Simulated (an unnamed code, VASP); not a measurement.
## One calculation of Sb, two programs

File INCAR:

```
ALGO = Normal
EDIFF = 1E-7
ENCUT = 520
GGA = CA
ISIF = 2
ISMEAR = 1
LASPH = True
LCHARG = False
LREAL = False
LWAVE = False
NBANDS = 12
NELM = 60
PREC = Accurate
SIGMA = 0.3
```

File KPOINTS:

```
k-points
0
Gamma
  9 9 9
```

Contents of POSCAR:

```
Sb
1.0
    2.1456002536      1.2387628840      3.6587425366
   -2.1456002536      1.2387628840      3.6587425366
    0.0000000000     -2.4775257680      3.6587425366
Sb
2
Direct
    0.2359371474      0.2359371474      0.2359371474
    0.7640628526      0.7640628526      0.7640628526
```

Input for the unnamed code:

```yaml
crystal:
  lattice:
    - [2.1456002536, 1.238762884, 3.6587425366]
    - [-2.1456002536, 1.238762884, 3.6587425366]
    - [0.0, -2.477525768, 3.6587425366]
  atoms:
    - { symbol: Sb, position: [0.2359371474, 0.2359371474, 0.2359371474] }
    - { symbol: Sb, position: [0.7640628526, 0.7640628526, 0.7640628526] }
hamiltonian:
  xc: lda
  pseudopotentials:
    kind: paw
    paw:
      Sb: "pseudopotentials/Sb.paw"
basis:
  ecutwfc: 420
  fft_grid_basis: typed
kpoints:
  mp_grid: { grid: [9, 9, 9], shift: [0, 0, 0] }
magnetization:
  spin_polarized: false
scf:
  occupations: { method: methfessel_paxton, width: 0.3 }
  lower_state_search: "off"
output:
  stress: true
```

Alike in both runs: task single point; functional LDA; k mesh 9 × 9 × 9; occupations methfessel-paxton of order 1, width 0.3 eV; no spin polarisation.

```csv
,VASP,unnamed code
version,VASP 6.6.1,unnamed code
potentials or method,"VASP PAW LDA potentials, release 64 (Sb), cutoff 520 eV","plane waves (420 eV) with PAW, scalar-relativistic"
valence electrons in the cell,10,30
```

```csv
,VASP,unnamed code,unnamed code less VASP
pressure (GPa),0.3,0.0,-0.29
"traceless stress, the component that is largest in VASP (GPa)",-0.12,-0.06,+0.057
```

LDA's correlation is that of Perdew and Zunger in VASP and of Perdew and Wang (1992) in the unnamed code. VASP's potentials hold 10 valence electrons a cell and the unnamed code's 30, so a difference there can come from the potentials and not from the codes.

Neither program's run includes spin-orbit coupling.

Cost of the runs:

- unnamed code: 4.1 s of wall time on 2 threads of an Intel Xeon Platinum 8259CL (Skylake/Cascade Lake), started by `dft run input.yaml --threads 2 --pin off --max-ram 5120MiB --backend cpu --events-out ev --progress --plain --runs-dir out`.

Each time is that of a single run on a shared host, so it is rough. A time includes anything else that the run computed. The unnamed code was a development build. These times show the scale of the cost.
